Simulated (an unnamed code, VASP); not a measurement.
Two plane-wave programs on TiAl

```
Ti Al
1.0
     3.07565    0.00000    0.00000
    -1.53782    2.66359    0.00000
     0.00000    0.00000    4.98954
Ti Al
1 1
Direct
  0.00000 0.00000 0.00000
  0.33333 0.66667 0.50000
```

Change from the starting cell: strain +0.080 along x and y, +0.080 along z, atoms carried along.

Alike in both runs: task single point; functional PBEsol; k mesh 24 × 24 × 14; occupations gaussian, width 0.15 eV; no spin polarisation.

```csv
,VASP,unnamed code
version,VASP 6.6.1,unnamed code
potentials or method,"VASP PAW PBE potentials, release 64 (Ti_sv, Al)","scalar-relativistic, plane waves, PAW"
plane-wave cutoff (eV),520,420
valence electrons in the cell,15,15
```

VASP gave:

| Quantity | Value |
| --- | --- |
| gap on the k mesh at the Fermi level (eV) | none |
| pressure (GPa) | -16.3 |
| traceless stress, the component that is largest in VASP (GPa) | -1.58 |

Q: Which values does the unnamed code return?

A: gap on the k mesh at the Fermi level (eV): none; pressure (GPa): -16.4; traceless stress, the component that is largest in VASP (GPa): -1.59.

VASP's potentials were made for PBE, not for PBEsol. A gap of «none» marks a metal or a gap that the smearing closes.

How long it took:

- unnamed code: 6.5 s of wall time on 2 threads of an Intel Xeon 6975P-C (Granite Rapids), started by `dft run input.yaml --threads 2 --pin off --max-ram 5120MiB --backend cpu --events-out ev --progress --plain --runs-dir out`.

Each time is that of a single run on a host shared with other jobs, which can slow it. A run may also have computed things that aren't shown. The unnamed code was a development build.
